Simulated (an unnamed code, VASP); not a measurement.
## MnO: VASP beside the unnamed code

```
CELL_PARAMETERS angstrom
2.86967 0.00000 0.00000
0.00000 3.76916 0.00000
0.00000 0.00000 6.17549
ATOMIC_POSITIONS crystal
Mn 0.50000 0.50000 0.22902
Mn 0.50000 0.50000 0.77098
Mn 0.00000 0.00000 0.50000
O 0.50000 0.00000 0.28804
O 0.00000 0.50000 0.00000
O 0.50000 0.00000 0.71196
```

Alike in both runs: functional PBE; k mesh 6 × 6 × 4; occupations gaussian, width 0.1 eV; collinear spin.

The unnamed code relaxed the structure, and its values are those at the end. VASP's run is a single point on that final structure, the one shown.

|  | VASP | unnamed code |
| --- | --- | --- |
| version | VASP 6.6.1 | unnamed code |
| potentials or method | VASP PAW PBE potentials, release 64 (Mn_sv, O) | scalar-relativistic, plane waves, PAW |
| plane-wave cutoff (eV) | 700 | 420 |
| valence electrons in the cell | 63 | 63 |

|  | VASP | unnamed code | unnamed code less VASP |
| --- | --- | --- | --- |
| gap on the k mesh at the Fermi level (eV) | none | none | - |
| pressure (GPa) | -0.7 | 0.0 | +0.74 |
| rms of the force components (eV/Å) | 0.007 | 0.001 | -0.0057 |
| net moment per atom (μB) | 1.58 | 1.58 | 0.000 |
| size of the moment on the site where the two differ most (μB) | 3.12 | 2.84 | -0.281 |

Site moments also hang on the region over which each program counts them. A gap of «none» marks a metal or a gap that the smearing closes. With one functional, cell and mesh, what is left measures potentials, basis and numerics. The unnamed code's warnings: cell relax basis refresh.

The k mesh is coarse, so the values compare programs but aren't converged.

How long it took:

- unnamed code: 8.1 min of wall time on 1 thread of an Arm Neoverse V1, started by `dft run input.yaml --threads 1 --pin off --max-ram 2560MiB --backend cpu --events-out ev --progress --plain --runs-dir out`.

Each run was timed once on a shared host, so it is rough. The unnamed code's time covers its whole relaxation, of 20 steps. The unnamed code was a development build.
